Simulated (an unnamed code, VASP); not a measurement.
## Hg: VASP beside the unnamed code

The input INCAR:

```
  PREC = Accurate
  ENCUT = 600
  EDIFF = 1E-7
  ISMEAR = 0
  SIGMA = 0.05
  LREAL = F
  LASPH = T
  NELM = 60
  ALGO = Normal
  ISIF = 3
  LWAVE = F
  LCHARG = F
  GGA = PE
  IBRION = 2
  NSW = 80
  EDIFFG = -0.03
```

The input KPOINTS:

```
regular mesh
0
Gamma
  8 8 8
```

POSCAR

```
Hg
1.0
    1.7287050000      0.9980682971      2.2211333333
   -1.7287050000      0.9980682971      2.2211333333
    0.0000000000     -1.9961365942      2.2211333333
Hg
1
Direct
    0.0000000000      0.0000000000      0.0000000000
```

Input for the unnamed code:

```yaml
crystal:
  lattice:
    - [1.728705, 0.9980682971, 2.2211333333]
    - [-1.728705, 0.9980682971, 2.2211333333]
    - [0.0, -1.9961365942, 2.2211333333]
  atoms:
    - { symbol: Hg, position: [0.0, 0.0, 0.0] }
basis:
  ecutwfc: 600
  ecutrho_ratio: 5
kpoints:
  mp_grid: { grid: [8, 8, 8] }
hamiltonian:
  xc: pbe
scf:
  occupations: { method: gaussian, width: 0.05 }
output:
  forces: true
  stress: true
  eigenvalues: true
relax:
  f_tol: 0.03
  max_steps: 60
  cell: { stress_tol: 0.3 }
```

Alike in both runs: task relaxation of cell and atoms; functional PBE; k mesh 8 × 8 × 8; occupations gaussian, width 0.05 eV; no spin polarisation.

```csv
,VASP,unnamed code
version,VASP 6.6.1,unnamed code
potentials or method,"VASP PAW PBE potentials, release 64 (Hg), cutoff 600 eV","scalar-relativistic, plane waves, PAW"
valence electrons in the cell,12,20
```

```csv
,VASP,unnamed code,unnamed code less VASP
"gap on the k mesh at the Fermi level, each at its own relaxed structure (eV)",none,none,-
relaxed volume (Å³/atom),28.03,28.39,+0.359
relaxed cell length with the largest relative difference (Å),3.165,3.126,-0.0399
```

A gap of «none» marks a metal or a gap that the smearing closes. VASP's potentials hold 12 valence electrons a cell and the unnamed code's 20, so a difference there can come from the potentials and not from the codes.

Neither program's run includes spin-orbit coupling. Noted on VASP's run: the volume moved by over 15 %.
